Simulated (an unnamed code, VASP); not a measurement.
**Al in VASP and in the unnamed code**

```xyz
1
Lattice="-1.5912 1.6509 1.6509 1.5912 -1.5315 1.5315 1.5912 1.5315 -1.5315" Properties=species:S:1:pos:R:3 pbc="T T T"
Al    0.0000    0.0000    0.0000
```

Change from the starting cell: strain +0.0750 x Voigt [0, 0, 0, 1, 0, 0], atoms carried along.

Alike in both runs: task single point; functional r2SCAN; k mesh 20 × 20 × 20; occupations gaussian, width 0.15 eV; no spin polarisation.

```csv
,VASP,unnamed code
version,VASP 6.6.1,unnamed code
potentials or method,"VASP PAW PBE potentials, release 64 (Al)","scalar-relativistic, plane waves, PAW"
plane-wave cutoff (eV),520,500
valence electrons in the cell,3,3
```

```csv
,VASP,unnamed code,unnamed code less VASP
gap on the k mesh at the Fermi level (eV),none,none,-
pressure (GPa),0.9,1.2,+0.31
"traceless stress, the component that is largest in VASP (GPa)",-4.44,-4.45,-0.010
```

VASP's potentials were made for PBE, not for r2SCAN. A gap of «none» marks a metal or a gap that the smearing closes.

How long it took:

|  | VASP | unnamed code |
| --- | --- | --- |
| wall time | not given | 45 s |
| run on | 1 core | 1 thread |
| processor | Intel Xeon Platinum 8488C (Sapphire Rapids) | AMD EPYC (Zen 3) |
| launch command | `mpirun -np 1 vasp_std > vasp.out` | `dft run input.yaml --threads 1 --pin off --max-ram 2560MiB --backend cpu --events-out ev --progress --plain --runs-dir out` |

Each time is that of a single run on a host shared with other jobs, which can slow it. A run may also have computed things that aren't shown. The unnamed code was a development build.
